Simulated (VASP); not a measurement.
Here is a VASP 6.6.1 calculation.

INCAR

```
ALGO = Normal ; EDIFF = 1E-7
ENCUT = 520 ; GGA = PE
ISIF = 2 ; ISMEAR = 0
ISPIN = 2 ; LASPH = True
LCHARG = False ; LDAU = True
LDAUJ = 0 0 ; LDAUL = 3 -1
LDAUPRINT = 1 ; LDAUTYPE = 2
LDAUU = 3 0 ; LMAXMIX = 6
LORBIT = 11 ; LREAL = False
LWAVE = False ; MAGMOM = 2 0 0 0
NBANDS = 29 ; NELM = 150
PREC = Accurate ; SIGMA = 0.05
```

Contents of KPOINTS:

```
k-points
0
Gamma
  4 4 4
```

POSCAR

```
PaCl3
1.0
    5.9718304531      0.0000000000      0.0000000000
    0.0000000000      5.9718304531      0.0000000000
    0.0000000000      0.0000000000      5.9718304531
Pa Cl
1 3
Direct
    0.0000000000      0.0000000000      0.0000000000
    0.5000000000      0.0000000000      0.0000000000
    0.0000000000      0.0000000000      0.5000000000
    0.0000000000      0.5000000000      0.0000000000
```

Potentials or basis: VASP PAW PBE potentials, release 64 (Pa, Cl).

The run is started by

```console
$ cat potpaw_PBE.64/Pa/POTCAR potpaw_PBE.64/Cl/POTCAR > POTCAR
$ mpirun -np 1 vasp_std > vasp.out
```

**Question.** Estimate the pressure.

**Answer.** -3.9 GPa.

**Question.** Estimate the site moments.

**Answer.** Pa +1.97; Cl -0.02 μB.

Eigenvalues of the final occupation matrices:
```tsv
site	spin	trace	eigenvalues
site 1 f	1	1.96	0.00 0.02 0.02 0.02 0.64 0.64 0.64
site 1 f	2	0.05	0.00 0.00 0.00 0.00 0.01 0.01 0.01
```

Caveat: the cell stands under tension; spin-orbit coupling is left out, which moves the levels of the heavy elements.

The PBE+U single point behind this (4 atoms in its input) needed 2.4 min of wall time on one MPI rank of Intel Xeon 6975P-C (Granite Rapids). The host was shared with other jobs, which can slow a run.
